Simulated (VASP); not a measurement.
# RaTe (Fm-3m) in VASP: further runs, part 2 of 2

VASP 6.6.1. Earlier steps stand in the parts before.

### Step 3. Single point, PBEsol (47.33 Å³/atom)

This run uses another cell than the first one, of 47.33 Å³/atom.

INCAR

```
SYSTEM = RaTe
  PREC = Accurate
  ENCUT = 520
  EDIFF = 1E-6
  ISMEAR = 0
  SIGMA = 0.05
  LREAL = .False.
  LASPH = .True.
  NELM = 100
  ALGO = Normal
  ISIF = 2
  LWAVE = .False.
  LCHARG = .False.
  GGA = PS
  NBANDS = 15
```

KPOINTS

```
Automatic mesh
0
Gamma
  8 8 8
  0 0 0
```

POSCAR

```
RaTe
1.0
    0.0000000000      3.6171696052      3.6171696052
    3.6171696052      0.0000000000      3.6171696052
    3.6171696052      3.6171696052      0.0000000000
Ra Te
1 1
Direct
    0.5000000000      0.5000000000      0.5000000000
    0.0000000000      0.0000000000      0.0000000000
```

Potentials or basis: VASP PAW PBE potentials, release 64 (Ra_sv, Te).

Launch:

```console
cat potpaw_PBE.64/Ra_sv/POTCAR potpaw_PBE.64/Te/POTCAR > POTCAR
mpirun -np 1 vasp_std > vasp.out
```

OUTCAR:

```text
SYSTEM = RaTe
   PREC = Accurate
   ENCUT = 520
   EDIFF = 1E-6
   ISMEAR = 0
   LREAL = .False.
   LASPH = .True.
   NELM = 100
   ISIF = 2
   GGA = PS

 ion  position               nearest neighbor table
   1  0.500  0.500  0.500-   2 3.62   2 3.62   2 3.62   2 3.62   2 3.62   2 3.62
   2  0.000  0.000  0.000-   1 3.62   1 3.62   1 3.62   1 3.62   1 3.62   1 3.62

  LATTYP: Found a face centered cubic cell.
 ALAT       =     7.2343392104

  Lattice vectors:

 A1 = (   0.0000000000,   3.6171696052,   3.6171696052)
 A2 = (   3.6171696052,   0.0000000000,   3.6171696052)
 A3 = (   3.6171696052,   3.6171696052,   0.0000000000)

Analysis of symmetry for initial positions (statically):
=====================================================================
 Subroutine PRICEL returns:
 Original cell was already a primitive cell.

 Routine SETGRP: Setting up the symmetry group for a
 face centered cubic supercell.

 Subroutine GETGRP returns: Found 48 space group operations
 (whereof 48 operations were pure point group operations)
 out of a pool of 48 trial point group operations.

The static configuration has the point symmetry O_h .

Analysis of symmetry for dynamics (positions and initial velocities):
=====================================================================
 Subroutine PRICEL returns:
 Original cell was already a primitive cell.

 Routine SETGRP: Setting up the symmetry group for a
 face centered cubic supercell.

 Subroutine GETGRP returns: Found 48 space group operations
 (whereof 48 operations were pure point group operations)
 out of a pool of 48 trial point group operations.

The dynamic configuration has the point symmetry O_h .

 Subroutine INISYM returns: Found 48 space group operations
 (whereof 48 operations are pure point group operations),
 and found     1 'primitive' translations

----------------------------------------------------------------------------------------

                                     Primitive cell

  volume of cell :      94.6535

  direct lattice vectors                    reciprocal lattice vectors
     0.000000000  3.617169605  3.617169605    -0.138229626  0.138229626  0.138229626
     3.617169605  0.000000000  3.617169605     0.138229626 -0.138229626  0.138229626
[... 124 lines left out ...]
 number of electron      16.0000001 magnetization

 Free energy of the ion-electron system (eV)
  ---------------------------------------------------
  ext. energy  EPLUGINS =         0.00000000
  ---------------------------------------------------
  free energy    TOTEN  =        -8.40012124 eV

  energy without entropy =       -8.40012124  energy(sigma->0) =       -8.40012124

 E-fermi :   2.7168     XC(G=0):  -8.3195

 val. band max:        2.4589437217   @ k =   0.0000   0.0000   0.0000
 cond. band min:       4.2346399977   @ k =   0.5000   0.5000   0.0000
 fundamental gap:      1.7756962760
 Fermi energy:         2.7168129948

 k-point     1 :       0.0000    0.0000    0.0000
  band No.  band energies     occupation
      1     -26.3826      2.00000
      2      -8.0540      2.00000
      3      -8.0540      2.00000
      4      -8.0540      2.00000
      5      -6.8901      2.00000
      6       2.4589      2.00000
      7       2.4589      2.00000
      8       2.4589      2.00000
      9       4.6784      0.00000
     10       5.7162      0.00000
     11       5.7162      0.00000
     12       5.7162      0.00000
     13       6.4912      0.00000
     14       6.4912      0.00000
[... 401 lines left out ...]
      2      -8.5711      2.00000
      3      -8.1566      2.00000
      4      -8.1057      2.00000
      5      -6.1708      2.00000
      6       0.8070      2.00000
      7       1.6765      2.00000
      8       1.6943      2.00000
      9       6.2481      0.00000
     10       6.5448      0.00000
     11       8.1393      0.00000
     12       8.2065      0.00000
     13       8.2562      0.00000
     14       9.5953      0.00000
     15       9.7668      0.00000

 [... further k-points ...]

------------------------ aborting loop because EDIFF is reached ----------------------------------------

  FORCE on cell =-STRESS in cart. coord.  units (eV):
  Direction    XX          YY          ZZ          XY          YZ          ZX
  --------------------------------------------------------------------------------------
  -------------------------------------------------------------------------------------
  Total       -0.6197701     -0.6197701     -0.6197701      0.0000000     -0.0000000      0.0000000
  in kB      -10.4907033    -10.4907033    -10.4907033      0.0000000     -0.0000000      0.0000000
  external PRESSURE =     -10.4907033 kB  Pullay stress =       0.0000000 kB

 VOLUME and BASIS-vectors are now :
 -----------------------------------------------------------------------------
  energy-cutoff  :      520.00
  volume of cell :       94.65
      direct lattice vectors                 reciprocal lattice vectors
     0.000000000  3.617169605  3.617169605    -0.138229626  0.138229626  0.138229626
     3.617169605  0.000000000  3.617169605     0.138229626 -0.138229626  0.138229626
     3.617169605  3.617169605  0.000000000     0.138229626  0.138229626 -0.138229626

 POSITION                                       TOTAL-FORCE (eV/Angst)
 -----------------------------------------------------------------------------------
      3.61717      3.61717      3.61717         0.000000     -0.000000     -0.000000
      0.00000      0.00000      0.00000         0.000000      0.000000      0.000000
 -----------------------------------------------------------------------------------
    total drift:                                0.000000     -0.000000      0.000000

  FREE ENERGIE OF THE ION-ELECTRON SYSTEM (eV)
  ---------------------------------------------------
  free  energy   TOTEN  =        -8.4001212430 eV

  energy  without entropy=       -8.4001212430  energy(sigma->0) =       -8.40012124
```

OSZICAR:

```text
N       E                     dE             d eps       ncg     rms          rms(c)
DAV:   1     0.953425480912E+02    0.95343E+02   -0.57506E+03   870   0.845E+02
DAV:   2     0.324278345313E+00   -0.95018E+02   -0.88093E+02  1127   0.186E+02
DAV:   3    -0.830176909906E+01   -0.86260E+01   -0.85773E+01  1248   0.565E+01
DAV:   4    -0.861800521300E+01   -0.31624E+00   -0.31609E+00  1454   0.119E+01
DAV:   5    -0.862215970238E+01   -0.41545E-02   -0.41544E-02  1287   0.113E+00    0.104E+01
DAV:   6    -0.841219662908E+01    0.20996E+00   -0.25462E-01  1101   0.244E+00    0.654E+00
DAV:   7    -0.840157944844E+01    0.10617E-01   -0.25580E-01  1094   0.226E+00    0.189E+00
DAV:   8    -0.840018574333E+01    0.13937E-02   -0.45419E-02  1017   0.115E+00    0.366E-01
DAV:   9    -0.840012956242E+01    0.56181E-04   -0.21661E-03  1178   0.300E-01    0.315E-01
DAV:  10    -0.840010617591E+01    0.23387E-04   -0.23325E-04  1109   0.102E-01    0.210E-01
DAV:  11    -0.840011945486E+01   -0.13279E-04   -0.72760E-05  1137   0.502E-02    0.461E-02
DAV:  12    -0.840012394365E+01   -0.44888E-05   -0.48140E-05  1122   0.307E-02    0.615E-02
DAV:  13    -0.840012135902E+01    0.25846E-05   -0.12238E-05  1143   0.187E-02    0.388E-02
DAV:  14    -0.840012124298E+01    0.11604E-06   -0.16052E-06   991   0.582E-03
   1 F= -.84001212E+01 E0= -.84001212E+01  d E =-.464097E-15
```

stdout:

```text
POSCAR found type information on POSCAR RaTe
 POSCAR found :  2 types and       2 ions
 scaLAPACK will be used
 -----------------------------------------------------------------------------
|                                                                             |
|                                                                             |
|     You enforced a specific xc type in the INCAR file but a different       |
|     I HOPE YOU KNOW WHAT YOU ARE DOING!                                     |
|                                                                             |
 -----------------------------------------------------------------------------

 LDA part: xc-table for (Slater+PW92), standard interpolation
 POSCAR, INCAR and KPOINTS ok, starting setup
 FFT: planning ... GRIDC
 FFT: planning ... GRID_SOFT
 FFT: planning ... GRID
 WAVECAR not read
 entering main loop
```

Run time: 49 s. Hardware: 1 thread of Intel Xeon Platinum 8259CL at 2.50GHz (Skylake/Cascade Lake), shared host; peak memory 0.27 GiB.

Results:

| Quantity | Value |
| --- | --- |
| Free energy | -8.4001 eV |
| Pressure | -1.0 GPa |
| Band gap on the k mesh | 1.78 eV (least direct gap 2.00 eV) |

Caveat: the PAW data sets were made with another functional, which shifts forces and pressure a little; spin-orbit coupling is left out, which moves the levels of the heavy elements. A k mesh can miss the band edges.
